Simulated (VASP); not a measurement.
Set up this calculation in VASP 6.6.1, as the native input.

* Task: single point
* Functional: PBE
* Potentials or basis: VASP PAW PBE potentials, release 64 (Sn_d, Se)
* Cutoff: 500 eV
* k mesh: 6 × 6 × 4
* Occupations: tetrahedron
* Spin: no spin polarisation
* Dipole correction: no
* Further INCAR settings: ALGO = Normal; EDIFF = 1e-06; NBANDS = 20

The structure of SnSe2 lies in POSCAR:

```
SnSe2
1.0
    3.8251493285      0.0000000000      0.0000000000
   -1.9125746643      3.3126764918      0.0000000000
    0.0000000000      0.0000000000      6.2270790148
Sn Se
1 2
Direct
    0.0000000000      0.0000000000      0.0000000000
    0.3333333333      0.6666666667      0.2530782257
    0.6666666667      0.3333333333      0.7469217743
```

The input as run:

INCAR

```
SYSTEM = SnSe2
ALGO = Normal ; EDIFF = 1E-6
ENCUT = 500 ; GGA = PE
GGA_COMPAT = .FALSE. ; ISIF = 2
ISMEAR = -5 ; LASPH = .TRUE.
LCHARG = .FALSE. ; LREAL = .FALSE.
LWAVE = .FALSE. ; NBANDS = 20
NELM = 120 ; PREC = Accurate
SIGMA = 0.1
```

KPOINTS

```
k-points
0
G
  6 6 4
  0 0 0
```

Potentials or basis: VASP PAW PBE potentials, release 64 (Sn_d, Se).

Launch:

```bash
$ cat potpaw_PBE.64/Sn_d/POTCAR potpaw_PBE.64/Se/POTCAR > POTCAR
$ mpirun -np 1 vasp_std > vasp.out
```

Results of the run:

| Item | Value |
| --- | --- |
| Pressure | 3.0 GPa |
| Largest force | 0.262 eV/Å |
| Band gap on the k mesh | 0.79 eV (least direct gap 1.12 eV) |

Caveat: the cell stands under pressure; semilocal functionals underestimate gaps, and a narrow one can read as zero; spin-orbit coupling is left out, which moves the levels of the heavy elements; this functional lacks dispersion, which binds layers or chains, so the pressure and a relaxed spacing across them are unreliable.

Wall time 36 s on 1 thread of Intel Xeon 8481C, on a shared host, peak memory 0.2 GiB.
